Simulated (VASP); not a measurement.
# MgZn2TeSe2 (Cmmm) in VASP: single point with PBE

Aim: the single point of MgZn2TeSe2 with PBE.

Program: VASP 6.6.1. These are calculated values, not measurements. Logs are shortened: lines on timing, memory, paths and dates and some standing lists are left out, and cuts for length are marked.

## 1. The cell of the first run

The typed cell holds 6 atoms: a = 3.593 Å, b = 3.593 Å, c = 11.359 Å, α = 90.00°, β = 90.00°, γ = 89.96°.

The cell was generated, and may not be a known phase.

## 2. Single point, PBE

File INCAR:

```
PREC     = Accurate       # precision mode
ENCUT    = 600            # plane-wave cutoff, eV
EDIFF    = 1E-6           # SCF threshold, eV
ISMEAR   = 0              # smearing method
SIGMA    = 0.15           # smearing width, eV
LREAL    = F              # projectors in reciprocal space
LASPH    = T              # aspherical terms in the spheres
NELM     = 120            # most SCF steps
ALGO     = Normal         # electronic algorithm
ISIF     = 2              # what is computed and relaxed
LWAVE    = F              # write WAVECAR
LCHARG   = F              # write CHGCAR
GGA      = PE             # functional
NBANDS   = 31             # bands
GGA_COMPAT= F
```

File KPOINTS:

```
Automatic mesh
0
Gamma
  3 3 2
```

File POSCAR:

```
MgZn2TeSe2
1.0
    2.5416650060     -2.5400801458      0.0000000000
    2.5416650060      2.5400801458      0.0000000000
    0.0000000000      0.0000000000     11.3589808734
Mg Zn Te Se
1 2 1 2
Direct
    0.0000000000      0.0000000000      0.5000000000
    0.5000000000      0.5000000000      0.3724013252
    0.5000000000      0.5000000000      0.6275986748
    0.0000000000      0.0000000000      0.0000000000
    0.0000000000      0.0000000000      0.2762349049
    0.0000000000      0.0000000000      0.7237650951
```

Potentials or basis: VASP PAW PBE potentials, release 64 (Mg, Zn, Te, Se).

Started as:

```sh
$ cat potpaw_PBE.64/Mg/POTCAR potpaw_PBE.64/Zn/POTCAR potpaw_PBE.64/Te/POTCAR potpaw_PBE.64/Se/POTCAR > POTCAR
$ mpirun -np 1 vasp_std > vasp.out
```

OUTCAR:

```text
PREC = Accurate
   ENCUT = 600
   EDIFF = 1E-6
   ISMEAR = 0
   LREAL = F
   LASPH = T
   NELM = 120
   ISIF = 2
   GGA = PE

 ion  position               nearest neighbor table
   1  0.000  0.000  0.500-   5 2.54   6 2.54   2 2.92   3 2.92   2 2.92   3 2.92   2 2.93   3 2.93
                             2 2.93   3 2.93
   2  0.500  0.500  0.372-   5 2.77   5 2.77   5 2.77   5 2.77   3 2.90   1 2.92   1 2.92   1 2.93
                             1 2.93
   3  0.500  0.500  0.628-   6 2.77   6 2.77   6 2.77   6 2.77   2 2.90   1 2.92   1 2.92   1 2.93
                             1 2.93
   4  0.000  0.000  0.000-   5 3.14   6 3.14
   5  0.000  0.000  0.276-   1 2.54   2 2.77   2 2.77   2 2.77   2 2.77   4 3.14
   6  0.000  0.000  0.724-   1 2.54   3 2.77   3 2.77   3 2.77   3 2.77   4 3.14

  LATTYP: Found a base centered orthorhombic cell.
 ALAT       =     5.0801602916
 B/A-ratio  =     1.0006239410
 C/A-ratio  =     2.2359493050

  Lattice vectors:

 A1 = (  -2.5416650060,  -2.5400801458,   0.0000000000)
 A2 = (   2.5416650060,  -2.5400801458,   0.0000000000)
 A3 = (   0.0000000000,   0.0000000000,  11.3589808734)

Analysis of symmetry for initial positions (statically):
=====================================================================
 Subroutine PRICEL returns:
 Original cell was already a primitive cell.

 Routine SETGRP: Setting up the symmetry group for a
 base centered orthorhombic supercell.

 Subroutine GETGRP returns: Found  8 space group operations
 (whereof  8 operations were pure point group operations)
 out of a pool of  8 trial point group operations.

The static configuration has the point symmetry D_2h.

Analysis of symmetry for dynamics (positions and initial velocities):
=====================================================================
 Subroutine PRICEL returns:
 Original cell was already a primitive cell.

 Routine SETGRP: Setting up the symmetry group for a
 base centered orthorhombic supercell.

 Subroutine GETGRP returns: Found  8 space group operations
 (whereof  8 operations were pure point group operations)
 out of a pool of  8 trial point group operations.

The dynamic configuration has the point symmetry D_2h.

 Subroutine INISYM returns: Found  8 space group operations
 (whereof  8 operations are pure point group operations),
 and found     1 'primitive' translations

----------------------------------------------------------------------------------------

                                     Primitive cell

  volume of cell :     146.6679

  direct lattice vectors                    reciprocal lattice vectors
     2.541665006 -2.540080146  0.000000000     0.196721440 -0.196844183  0.000000000
     2.541665006  2.540080146  0.000000000     0.196721440  0.196844183  0.000000000
     0.000000000  0.000000000 11.358980873     0.000000000  0.000000000  0.088036067

  length of vectors
     3.593336632  3.593336632 11.358980873     0.278292934  0.278292934  0.088036067

  position of ions in fractional coordinates (direct lattice)
     0.000000000  0.000000000  0.500000000
     0.500000000  0.500000000  0.372401325
     0.500000000  0.500000000  0.627598675
     0.000000000  0.000000000  0.000000000
     0.000000000  0.000000000  0.276234905
     0.000000000  0.000000000  0.723765095

  ion indices of the primitive-cell ions
   primitive index   ion index
                 1           1
                 2           2
                 3           3
                 4           4
                 5           5
                 6           6

----------------------------------------------------------------------------------------

 KPOINTS: Automatic mesh

Automatic generation of k-mesh.
 Grid dimensions read from file:
 generate k-points for:    3    3    2

 Generating k-lattice:

  Cartesian coordinates                     Fractional coordinates (reciprocal lattice)
     0.065573813 -0.065614728  0.000000000     0.333333333  0.000000000  0.000000000
     0.065573813  0.065614728  0.000000000     0.000000000  0.333333333  0.000000000
     0.000000000  0.000000000  0.044018033     0.000000000  0.000000000  0.500000000

  Length of vectors
     0.092764311  0.092764311  0.044018033

  Shift w.r.t. Gamma in fractional coordinates (k-lattice)
     0.000000000  0.000000000  0.000000000

 Subroutine IBZKPT returns following result:
 ===========================================

 Found      8 irreducible k-points:

 Following reciprocal coordinates:
            Coordinates               Weight
  0.000000  0.000000  0.000000      1.000000
  0.333333  0.000000  0.000000      4.000000
  0.333333  0.333333  0.000000      2.000000
 -0.333333  0.333333  0.000000      2.000000
  0.000000  0.000000  0.500000      1.000000
  0.333333  0.000000  0.500000      4.000000
  0.333333  0.333333  0.500000      2.000000
 -0.333333  0.333333  0.500000      2.000000
   k-points           NKPTS =      8   k-points in BZ     NKDIM =      8   number of bands    NBANDS=     31
   number of dos      NEDOS =    301   number of ions     NIONS =      6
   total plane-waves  NPLWV =  86400
   dimension x,y,z NGX =    30 NGY =   30 NGZ =   96
   dimension x,y,z NGXF=    60 NGYF=   60 NGZF=  192
   ions per type =               1   2   1   2
   NGX,Y,Z   is equivalent  to a cutoff of  13.88, 13.88, 14.05 a.u.
   NGXF,Y,Z  is equivalent  to a cutoff of  27.76, 27.76, 28.10 a.u.
 SYSTEM =  unknown system
   PREC   = accura    normal or accurate (medium, high low for compatibility)
   ISTART =      0    job   : 0-new  1-cont  2-samecut
   ICHARG =      2    charge: 1-file 2-atom 10-const
   ISPIN  =      1    spin polarized calculation?
   LNONCOLLINEAR =      F non collinear calculations
   LSORBIT =      F    spin-orbit coupling
   LASPH  =      T    aspherical Exc in radial PAW
   ENCUT  =  600.0 eV  44.10 Ry    6.64 a.u.   7.18  7.18 22.69*2*pi/ulx,y,z
   NELM   =    120;   NELMIN=  2; NELMDL= -5     # of ELM steps
   EDIFF  = 0.1E-05   stopping-criterion for ELM
   LREAL  =      F    real-space projection
   EDIFFG = 0.1E-04   stopping-criterion for IOM
   NSW    =      0    number of steps for IOM
   IBRION =     -1    ionic relax: 0-MD 1-quasi-New 2-CG
   NFREE  =      0    steps in history (QN), initial steepest desc. (CG)
   ISIF   =      2    stress and relaxation
   ISYM   =      2    0-nonsym 1-usesym 2-fastsym
   POTIM  = 0.5000    time-step for ionic-motion
   TEBEG  =    0.0;   TEEND  =   0.0 temperature during run
   PSTRESS=    0.0 pullay stress
   NELECT =      44.0000    total number of electrons
   NUPDOWN=      -1.0000    fix difference up-down
   EMIN   =  10.00;   EMAX   =-10.00  energy-range for DOS
   EFERMI =   0.00;   METHOD = LEGACY
   ISMEAR =     0;   SIGMA  =   0.15  broadening in eV -4-tet -1-fermi 0-gaus
   EFERMI_NEDOS =   21; number of points for ismear=-14 and -15
   IALGO  =     38    algorithm
   IMIX   =      4    mixing-type and parameters
     AMIX     =   0.40;   BMIX     =  1.00
     AMIX_MAG =   1.60;   BMIX_MAG =  1.00
  volume/ion in A,a.u.               =      24.44       164.96
  Fermi-wavevector in a.u.,A,eV,Ry     =   1.095925  2.070997 16.341288  1.201051
  Thomas-Fermi vector in A             =   2.232257
   LORBIT       =      0    0 simple, 1 ext, 2 COOP (PROOUT), +10 PAW based schemes
   GGA     = PE    functional components
   LHFCALC =     F    Hartree Fock is set to
   AEXX    =    0.0000 exact exchange contribution
   IVDW    =     0    specifies the selected vdW correction
   LEPSILON=     F    determine dielectric tensor
   LRPA    =     F    only Hartree local field effects (RPA)
 non-spin polarized calculation
 Gauss-broadening in eV      SIGMA  =   0.15
  energy-cutoff  :      600.00
  volume of cell :      146.67
 maximum number of plane-waves:      4910
 NGX is ok and might be reduce to    30

 number of electron      43.9999987 magnetization

 Free energy of the ion-electron system (eV)
  ---------------------------------------------------
  ext. energy  EPLUGINS =         0.00000000
  ---------------------------------------------------
  free energy    TOTEN  =       -14.47826191 eV

  energy without entropy =      -14.45918728  energy(sigma->0) =      -14.46872459

 E-fermi :   3.0343     XC(G=0):  -9.2123

 val. band max:        2.9317628077   @ k =   0.3333   0.0000   0.0000
 cond. band min:       3.6835384894   @ k =   0.3333   0.3333   0.0000
 fundamental gap:      0.7517756817
 Fermi energy:         3.0342932215

 k-point     1 :       0.0000    0.0000    0.0000
  band No.  band energies     occupation
      1     -10.5103      2.00000
      2     -10.3564      2.00000
      3      -8.1285      2.00000
      4      -4.2874      2.00000
      5      -4.2597      2.00000
      6      -4.2098      2.00000
[... 23 lines left out ...]
     30       9.0328      0.00000
     31       9.4290      0.00000

 k-point     2 :       0.3333    0.0000    0.0000
  band No.  band energies     occupation
      1      -9.9840      2.00000
      2      -9.8634      2.00000
      3      -7.5301      2.00000
      4      -4.3982      2.00000
      5      -4.2631      2.00000
      6      -4.2538      2.00000
[... 23 lines left out ...]
     30      10.0762      0.00000
     31      10.2234      0.00000

 k-point     3 :       0.3333    0.3333    0.0000
  band No.  band energies     occupation
      1      -9.5716      2.00000
      2      -9.4702      2.00000
      3      -6.9560      2.00000
      4      -4.3409      2.00000
      5      -4.2861      2.00000
      6      -4.2294      2.00000
[... 159 lines left out ...]
     30       8.3125      0.00000
     31       9.0265      0.00000

 k-point     8 :      -0.3333    0.3333    0.5000
  band No.  band energies     occupation
      1      -9.5275      2.00000
      2      -9.5163      2.00000
      3      -6.9463      2.00000
      4      -4.3499      2.00000
      5      -4.2854      2.00000
      6      -4.2303      2.00000
[... 23 lines left out ...]
     30       8.3174      0.00000
     31       9.0316      0.00000

------------------------ aborting loop because EDIFF is reached ----------------------------------------

  FORCE on cell =-STRESS in cart. coord.  units (eV):
  Direction    XX          YY          ZZ          XY          YZ          ZX
  --------------------------------------------------------------------------------------
  -------------------------------------------------------------------------------------
  Total       -0.2979084     -0.2915892     -0.0826654     -0.0000000      0.0000000      0.0000000
  in kB       -3.2543045     -3.1852744     -0.9030239     -0.0000000      0.0000000      0.0000000
  external PRESSURE =      -2.4475343 kB  Pullay stress =       0.0000000 kB

 VOLUME and BASIS-vectors are now :
 -----------------------------------------------------------------------------
  energy-cutoff  :      600.00
  volume of cell :      146.67
      direct lattice vectors                 reciprocal lattice vectors
     2.541665006 -2.540080146  0.000000000     0.196721440 -0.196844183  0.000000000
     2.541665006  2.540080146  0.000000000     0.196721440  0.196844183  0.000000000
     0.000000000  0.000000000 11.358980873     0.000000000  0.000000000  0.088036067

 POSITION                                       TOTAL-FORCE (eV/Angst)
 -----------------------------------------------------------------------------------
      0.00000      0.00000      5.67949         0.000000     -0.000000      0.000000
      2.54167      0.00000      4.23010        -0.000000     -0.000000     -0.034462
      2.54167      0.00000      7.12888        -0.000000     -0.000000      0.034462
      0.00000      0.00000      0.00000         0.000000      0.000000      0.000000
      0.00000      0.00000      3.13775         0.000000     -0.000000      0.053836
      0.00000      0.00000      8.22123         0.000000     -0.000000     -0.053836
 -----------------------------------------------------------------------------------
    total drift:                                0.000000     -0.000000      0.000000

  FREE ENERGIE OF THE ION-ELECTRON SYSTEM (eV)
  ---------------------------------------------------
  free  energy   TOTEN  =       -14.4782619129 eV

  energy  without entropy=      -14.4591872752  energy(sigma->0) =      -14.46872459
```

Wall time 55 s (1 thread of Intel Xeon 8481C, shared host); peak memory 0.31 GiB.

What came out:

```yaml
Free_energy: -14.4783 eV
Pressure: -0.2 GPa
Largest_force: 0.054 eV/Å
Band_gap_on_the_k_mesh: zero (bands 22 and 23 overlap by 1.21 eV)
```

Forces in eV/Å, atoms in the order of the input:
```
Mg   0.000  0.000  0.000
Zn   0.000  0.000 -0.034
Zn   0.000  0.000  0.034
Te   0.000  0.000  0.000
Se   0.000  0.000  0.054
Se   0.000  0.000 -0.054
```

Stress tensor (GPa, compression positive):
```
-0.33  0.00  0.00
 0.00 -0.32  0.00
 0.00  0.00 -0.09
```

Levels at points of the mesh, in eV from the Fermi level:
```tsv
k point	band 19	band 20	band 21	band 22	band 23	band 24	band 25	band 26
(0.00, 0.00, 0.00)	-1.11	-1.07	-1.06	1.07	1.07	1.31	1.68	4.98
(0.00, 0.00, 0.50)	-1.10	-1.10	0.70	0.79	1.08	1.09	1.76	4.79
```

Caveat: the k points lie up to 0.58 Å⁻¹ apart, too coarse for converged energies and pressures of a metal; spin-orbit coupling is left out, which moves the levels of the heavy elements.

The gap in the log of VASP goes by the Fermi energy; the results here count the filled bands.